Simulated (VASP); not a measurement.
# MnF2 (P4_2/mnm) in VASP: single point with PBE+D3(BJ)

Aim: the single point of MnF2 with PBE+D3(BJ).

Program: VASP 6.6.1. These are calculated values, not measurements. Logs are shortened: lines on timing, memory, paths and dates and some standing lists are left out, and cuts for length are marked.

## (1) The cell of the first run

It takes space group P4_2/mnm (No. 136, tetragonal). The conventional cell has a = 4.874 Å, b = 4.874 Å, c = 3.311 Å, α = 90.00°, β = 90.00°, γ = 90.00°. Within 2.8 Å of Mn (site symmetry mmm) lie 6 F at 2.10 to 2.13 Å. Within 2.8 Å of F (site symmetry m2m) lie 3 Mn at 2.10 to 2.13 Å and 1 F at 2.68 Å.

## (2) Single point, PBE+D3(BJ), collinear spin, antiferromagnetic start

The input, INCAR:

```
PREC = Accurate
ENCUT = 600
EDIFF = 1E-6
ISMEAR = 0
SIGMA = 0.1
LREAL = False
LASPH = True
NELM = 200
ALGO = Normal
ISIF = 2
LWAVE = False
LCHARG = False
ISPIN = 2
MAGMOM = 5 -5 0 0 0 0
LORBIT = 11
LMAXMIX = 4
GGA = PE
IVDW = 12
NBANDS = 40
GGA_COMPAT = False
```

The input, KPOINTS:

```
Automatic mesh
0
Gamma
  4 4 6
```

The input, POSCAR:

```
MnF2
1.0
    4.8738000000      0.0000000000      0.0000000000
    0.0000000000      4.8738000000      0.0000000000
    0.0000000000      0.0000000000      3.3107000000
Mn F
2 4
Direct
    0.0000000000      0.0000000000      0.0000000000
    0.5000000000      0.5000000000      0.5000000000
    0.3053000000      0.3053000000      0.0000000000
    0.1947000000      0.8053000000      0.5000000000
    0.6947000000      0.6947000000      0.0000000000
    0.8053000000      0.1947000000      0.5000000000
```

Potentials or basis: VASP PAW PBE potentials, release 64 (Mn_pv, F).

Started as:

```bash
> cat potpaw_PBE.64/Mn_pv/POTCAR potpaw_PBE.64/F/POTCAR > POTCAR
> mpirun -np 1 vasp_std > vasp.out
```

OUTCAR:

```text
PREC = Accurate
   ENCUT = 600
   EDIFF = 1E-6
   ISMEAR = 0
   LREAL = False
   LASPH = True
   NELM = 200
   ISIF = 2
   ISPIN = 2
   LORBIT = 11
   GGA = PE
   IVDW = 12
 IVDW          = 12

 ion  position               nearest neighbor table
   1  0.000  0.000  0.000-   3 2.10   5 2.10   4 2.13   6 2.13   4 2.13   6 2.13
   2  0.500  0.500  0.500-   4 2.10   6 2.10   5 2.13   3 2.13   3 2.13   5 2.13
   3  0.305  0.305  0.000-   1 2.10   2 2.13   2 2.13
   4  0.195  0.805  0.500-   2 2.10   1 2.13   1 2.13
   5  0.695  0.695  0.000-   1 2.10   2 2.13   2 2.13
   6  0.805  0.195  0.500-   2 2.10   1 2.13   1 2.13

  LATTYP: Found a simple tetragonal cell.
 ALAT       =     4.8738000000
 C/A-ratio  =     0.6792851574

  Lattice vectors:

 A1 = (   4.8738000000,   0.0000000000,   0.0000000000)
 A2 = (   0.0000000000,   4.8738000000,   0.0000000000)
 A3 = (   0.0000000000,   0.0000000000,   3.3107000000)

Analysis of symmetry for initial positions (statically):
=====================================================================
 Subroutine PRICEL returns:
 Original cell was already a primitive cell.

 Routine SETGRP: Setting up the symmetry group for a
 simple tetragonal supercell.

 Subroutine GETGRP returns: Found 16 space group operations
 (whereof  8 operations were pure point group operations)
 out of a pool of 16 trial point group operations.

The static configuration has the point symmetry D_2h.
 The point group associated with its full space group is D_4h.

Analysis of symmetry for dynamics (positions and initial velocities):
=====================================================================
 Subroutine PRICEL returns:
 Original cell was already a primitive cell.

 Routine SETGRP: Setting up the symmetry group for a
 simple tetragonal supercell.

 Subroutine GETGRP returns: Found 16 space group operations
 (whereof  8 operations were pure point group operations)
 out of a pool of 16 trial point group operations.

The dynamic configuration has the point symmetry D_2h.
 The point group associated with its full space group is D_4h.

Analysis of structural, dynamic, and magnetic symmetry:
=====================================================================
 Subroutine PRICEL returns:
 Original cell was already a primitive cell.

 Routine SETGRP: Setting up the symmetry group for a
 simple tetragonal supercell.

 Subroutine GETGRP returns: Found 16 space group operations
 (whereof  8 operations were pure point group operations)
 out of a pool of 16 trial point group operations.

The overall configuration has the point symmetry D_2h.
 The point group associated with its full space group is D_4h.

 Subroutine INISYM returns: Found 16 space group operations
 (whereof  8 operations are pure point group operations),
 and found     1 'primitive' translations

----------------------------------------------------------------------------------------

                                     Primitive cell

  volume of cell :      78.6421

  direct lattice vectors                    reciprocal lattice vectors
     4.873800000  0.000000000  0.000000000     0.205178711  0.000000000  0.000000000
     0.000000000  4.873800000  0.000000000     0.000000000  0.205178711  0.000000000
     0.000000000  0.000000000  3.310700000     0.000000000  0.000000000  0.302050926

  length of vectors
     4.873800000  4.873800000  3.310700000     0.205178711  0.205178711  0.302050926

  position of ions in fractional coordinates (direct lattice)
     0.000000000  0.000000000  0.000000000
     0.500000000  0.500000000  0.500000000
     0.305300000  0.305300000  0.000000000
     0.194700000  0.805300000  0.500000000
     0.694700000  0.694700000  0.000000000
     0.805300000  0.194700000  0.500000000

  ion indices of the primitive-cell ions
   primitive index   ion index
                 1           1
                 2           2
                 3           3
                 4           4
                 5           5
                 6           6

----------------------------------------------------------------------------------------

 KPOINTS: Automatic mesh

Automatic generation of k-mesh.
 Grid dimensions read from file:
 generate k-points for:    4    4    6

 Generating k-lattice:

  Cartesian coordinates                     Fractional coordinates (reciprocal lattice)
     0.051294678  0.000000000  0.000000000     0.250000000  0.000000000  0.000000000
     0.000000000  0.051294678  0.000000000     0.000000000  0.250000000  0.000000000
     0.000000000  0.000000000  0.050341821     0.000000000  0.000000000  0.166666667

  Length of vectors
     0.051294678  0.051294678  0.050341821

  Shift w.r.t. Gamma in fractional coordinates (k-lattice)
     0.000000000  0.000000000  0.000000000

 Subroutine IBZKPT returns following result:
 ===========================================

 Found     24 irreducible k-points:

 Following reciprocal coordinates:
            Coordinates               Weight
  0.000000  0.000000  0.000000      1.000000
  0.250000  0.000000  0.000000      4.000000
  0.500000  0.000000  0.000000      2.000000
  0.250000  0.250000  0.000000      4.000000
  0.500000  0.250000  0.000000      4.000000
  0.500000  0.500000  0.000000      1.000000
[... 16 lines left out ...]
  0.500000  0.250000  0.500000      4.000000
  0.500000  0.500000  0.500000      1.000000
   k-points           NKPTS =     24   k-points in BZ     NKDIM =     24   number of bands    NBANDS=     40
   number of dos      NEDOS =    301   number of ions     NIONS =      6
   total plane-waves  NPLWV =  44800
   dimension x,y,z NGX =    40 NGY =   40 NGZ =   28
   dimension x,y,z NGXF=    80 NGYF=   80 NGZF=   56
   ions per type =               2   4
   NGX,Y,Z   is equivalent  to a cutoff of  13.64, 13.64, 14.06 a.u.
   NGXF,Y,Z  is equivalent  to a cutoff of  27.29, 27.29, 28.12 a.u.
 SYSTEM =  unknown system
   PREC   = accura    normal or accurate (medium, high low for compatibility)
   ISTART =      0    job   : 0-new  1-cont  2-samecut
   ICHARG =      2    charge: 1-file 2-atom 10-const
   ISPIN  =      2    spin polarized calculation?
   LNONCOLLINEAR =      F non collinear calculations
   LSORBIT =      F    spin-orbit coupling
   LASPH  =      T    aspherical Exc in radial PAW
   ENCUT  =  600.0 eV  44.10 Ry    6.64 a.u.   9.73  9.73  6.61*2*pi/ulx,y,z
   NELM   =    200;   NELMIN=  2; NELMDL= -5     # of ELM steps
   EDIFF  = 0.1E-05   stopping-criterion for ELM
   LREAL  =      F    real-space projection
   EDIFFG = 0.1E-04   stopping-criterion for IOM
   NSW    =      0    number of steps for IOM
   IBRION =     -1    ionic relax: 0-MD 1-quasi-New 2-CG
   NFREE  =      0    steps in history (QN), initial steepest desc. (CG)
   ISIF   =      2    stress and relaxation
   ISYM   =      2    0-nonsym 1-usesym 2-fastsym
   POTIM  = 0.5000    time-step for ionic-motion
   TEBEG  =    0.0;   TEEND  =   0.0 temperature during run
   PSTRESS=    0.0 pullay stress
   NELECT =      54.0000    total number of electrons
   NUPDOWN=      -1.0000    fix difference up-down
   EMIN   =  10.00;   EMAX   =-10.00  energy-range for DOS
   EFERMI =   0.00;   METHOD = LEGACY
   ISMEAR =     0;   SIGMA  =   0.10  broadening in eV -4-tet -1-fermi 0-gaus
   EFERMI_NEDOS =   21; number of points for ismear=-14 and -15
   IALGO  =     38    algorithm
   IMIX   =      4    mixing-type and parameters
     AMIX     =   0.40;   BMIX     =  1.00
     AMIX_MAG =   1.60;   BMIX_MAG =  1.00
  volume/ion in A,a.u.               =      13.11        88.45
  Fermi-wavevector in a.u.,A,eV,Ry     =   1.444290  2.729312 28.381385  2.085973
  Thomas-Fermi vector in A             =   2.562601
   LORBIT       =     11    0 simple, 1 ext, 2 COOP (PROOUT), +10 PAW based schemes
   GGA     = PE    functional components
   LHFCALC =     F    Hartree Fock is set to
   AEXX    =    0.0000 exact exchange contribution
   IVDW    =    12    specifies the selected vdW correction
   LEPSILON=     F    determine dielectric tensor
   LRPA    =     F    only Hartree local field effects (RPA)
 spin polarized calculation
 Gauss-broadening in eV      SIGMA  =   0.10
  energy-cutoff  :      600.00
  volume of cell :       78.64
 maximum number of plane-waves:      2656
 NGX is ok and might be reduce to    40

 number of electron      54.0000034 magnetization      -0.0000000

 number of electron      54.0000034 magnetization       0.0000000

 Free energy of the ion-electron system (eV)
  ---------------------------------------------------
  ext. energy  EPLUGINS =         0.00000000
  ---------------------------------------------------
  free energy    TOTEN  =       -39.42469798 eV

  energy without entropy =      -39.42469798  energy(sigma->0) =      -39.42469798

 E-fermi :   3.3746     XC(G=0):  -9.7536

 val. band max:        2.7696852720   @ k =   0.5000   0.0000   0.0000
 cond. band min:       4.9596230860   @ k =   0.0000   0.0000   0.0000
 fundamental gap:      2.1899378141
 Fermi energy:         3.3745609105

 spin component 1

 k-point     1 :       0.0000    0.0000    0.0000
  band No.  band energies     occupation
      1     -46.7357      1.00000
      2     -46.6713      1.00000
      3     -46.6588      1.00000
      4     -41.8135      1.00000
      5     -41.7525      1.00000
      6     -41.7396      1.00000
[... 31 lines left out ...]
     38      15.0238      0.00000
     39      15.4946      0.00000

 k-point     2 :       0.2500    0.0000    0.0000
  band No.  band energies     occupation
      1     -46.7357      1.00000
      2     -46.6713      1.00000
      3     -46.6588      1.00000
      4     -41.8135      1.00000
      5     -41.7526      1.00000
      6     -41.7396      1.00000
[... 913 lines left out ...]
     38      13.5071      0.00000
     39      13.7768      0.00000

 k-point    24 :       0.5000    0.5000    0.5000
  band No.  band energies     occupation
      1     -46.7323      1.00000
      2     -46.6797      1.00000
      3     -46.6701      1.00000
      4     -41.8079      1.00000
      5     -41.7696      1.00000
      6     -41.7508      1.00000
[... 31 lines left out ...]
     38      12.6369      0.00000
     39      12.7414      0.00000
 Fermi energy:         3.3745609105

 spin component 2

 k-point     1 :       0.0000    0.0000    0.0000
  band No.  band energies     occupation
      1     -46.7357      1.00000
      2     -46.6713      1.00000
      3     -46.6588      1.00000
      4     -41.8135      1.00000
      5     -41.7525      1.00000
      6     -41.7396      1.00000
[... 31 lines left out ...]
     38      15.0238      0.00000
     39      15.4946      0.00000

 k-point     2 :       0.2500    0.0000    0.0000
  band No.  band energies     occupation
      1     -46.7357      1.00000
      2     -46.6713      1.00000
      3     -46.6588      1.00000
      4     -41.8135      1.00000
      5     -41.7526      1.00000
      6     -41.7396      1.00000
[... 913 lines left out ...]
     38      13.5071      0.00000
     39      13.7768      0.00000

 k-point    24 :       0.5000    0.5000    0.5000
  band No.  band energies     occupation
      1     -46.7323      1.00000
      2     -46.6797      1.00000
      3     -46.6701      1.00000
      4     -41.8079      1.00000
      5     -41.7696      1.00000
      6     -41.7508      1.00000
[... 31 lines left out ...]
     38      12.6369      0.00000
     39      12.7414      0.00000
 [bands above 39 left out]

------------------------ aborting loop because EDIFF is reached ----------------------------------------

 Edisp (eV)   -0.88873

 E8    (eV) :    -0.3390

  FORCE on cell =-STRESS in cart. coord.  units (eV):
  Direction    XX          YY          ZZ          XY          YZ          ZX
  --------------------------------------------------------------------------------------
  -------------------------------------------------------------------------------------
  Total       0.27749     0.27749     0.42402    -0.00000     0.00000     0.00000
  in kB       5.65335     5.65335     8.63851    -0.00000     0.00000     0.00000
  external pressure =        6.65 kB  Pullay stress =        0.00 kB

 VOLUME and BASIS-vectors are now :
 -----------------------------------------------------------------------------
  energy-cutoff  :      600.00
  volume of cell :       78.64
      direct lattice vectors                 reciprocal lattice vectors
     4.873800000  0.000000000  0.000000000     0.205178711  0.000000000  0.000000000
     0.000000000  4.873800000  0.000000000     0.000000000  0.205178711  0.000000000
     0.000000000  0.000000000  3.310700000     0.000000000  0.000000000  0.302050926

 POSITION                                       TOTAL-FORCE (eV/Angst)
 -----------------------------------------------------------------------------------
      0.00000      0.00000      0.00000         0.000000      0.000000      0.000000
      2.43690      2.43690      1.65535         0.000000      0.000000      0.000000
      1.48797      1.48797      0.00000        -0.077988     -0.077988      0.000000
      0.94893      3.92487      1.65535         0.077988     -0.077988      0.000000
      3.38583      3.38583      0.00000         0.077988      0.077988      0.000000
      3.92487      0.94893      1.65535        -0.077988      0.077988      0.000000
 -----------------------------------------------------------------------------------
    total drift:                               -0.000000     -0.000000     -0.000000

  FREE ENERGIE OF THE ION-ELECTRON SYSTEM (eV)
  ---------------------------------------------------
  free  energy   TOTEN  =       -40.3134237582 eV

  energy  without entropy=      -40.3134237582  energy(sigma->0) =      -40.31342376

 total charge

# of ion       s       p       d       tot
------------------------------------------
    1        0.162   6.144   4.960  11.265
    2        0.162   6.144   4.960  11.265
    3        1.731   4.367   0.000   6.097
    4        1.731   4.367   0.000   6.097
    5        1.731   4.367   0.000   6.097
    6        1.731   4.367   0.000   6.097
--------------------------------------------------
tot          7.247  29.754   9.919  46.920

 magnetization (x)

# of ion       s       p       d       tot
------------------------------------------
    1        0.017   0.016   4.504   4.537
    2       -0.017  -0.016  -4.504  -4.537
    3       -0.002  -0.025   0.000  -0.027
    4        0.002   0.025   0.000   0.027
    5       -0.002  -0.025   0.000  -0.027
    6        0.002   0.025   0.000   0.027
--------------------------------------------------
tot         -0.000   0.000   0.000   0.000
```

It took 3.4 min on 1 thread of Intel Xeon 8481C, shared host; peak memory 0.31 GiB.

What came out:

```yaml
Free_energy: -40.3134 eV
Pressure: 0.7 GPa
Largest_force: 0.110 eV/Å
Band_gap_on_the_k_mesh: 2.19 eV (least direct gap 2.25 eV)
Net_moment: 0.00 μB per cell
Site_moments: Mn +4.54, -4.54; F -0.03, +0.03 (each value once) μB
Valence_electrons_inside_the_program's_atomic_spheres: Mn 11.27; F 6.10
Dispersion_energy_per_atom: -0.148 eV
```

Forces in eV/Å, atoms in the order of the input:
```
Mn   0.000  0.000  0.000
Mn   0.000  0.000  0.000
F   -0.078 -0.078  0.000
F    0.078 -0.078  0.000
F    0.078  0.078  0.000
F   -0.078  0.078  0.000
```

A k mesh can miss the band edges. As with any semilocal functional, this PBE gap is likely too small.
